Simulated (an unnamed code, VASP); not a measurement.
Ca5GeN2 in VASP and in the unnamed code

```
Ca Ge N
1.0
     0.00075   -0.00295    4.88323
    -4.90596    0.00190   -0.00077
     2.45538   -7.34838    0.00479
Ca Ge N
5 1 2
Direct
  0.00007 0.32960 0.65899
  0.00001 0.67044 0.34092
  0.49971 0.13904 0.27853
  0.49994 0.86065 0.72141
  0.99984 0.00039 0.99999
  0.49979 0.49984 0.00004
  0.99937 0.16447 0.32926
  0.00128 0.83558 0.67085
```

Change from the starting cell: cell x1, atoms moved at random (sigma 0.1 Å) and cell strained at random (1.5 %), then relaxed without symmetry.

Alike in both runs: functional PBE; k mesh 4 × 6 × 6; occupations gaussian, width 0.2 eV; no spin polarisation.

The unnamed code relaxed the structure, and its values are those at the end. VASP's run is a single point on that final structure, the one shown.

|  | VASP | unnamed code |
| --- | --- | --- |
| version | VASP 6.6.1 | unnamed code |
| potentials or method | VASP PAW PBE potentials, release 64 (Ca_sv, Ge_d, N) | scalar-relativistic, plane waves, PAW |
| plane-wave cutoff (eV) | 520 | 420 |
| valence electrons in the cell | 74 | 74 |

```tsv
	VASP	unnamed code	unnamed code less VASP
gap on the k mesh at the Fermi level (eV)	none	none	-
pressure (GPa)	0.2	0.0	-0.21
rms of the force components (eV/Å)	0.009	0.005	-0.0041
```

A gap of «none» marks a metal or a gap that the smearing closes. The functional is the same, so the differences come from potentials, cutoffs and numerics.

Time and hardware:

|  | VASP | unnamed code |
| --- | --- | --- |
| wall time | not given | 161 s |
| run on | 1 core | 1 thread |
| processor | Intel Xeon Platinum 8488C (Sapphire Rapids) | Intel Xeon 6975P-C (Granite Rapids) |
| launch command | `mpirun -np 1 vasp_std > vasp.out` | `dft run input.yaml --threads 1 --pin off --max-ram 2560MiB --backend cpu --events-out ev --progress --plain --runs-dir out` |

Each time is that of a single run on a host shared with other jobs, which can slow it. The unnamed code's time covers its whole relaxation, of 6 steps. The unnamed code was a development build.
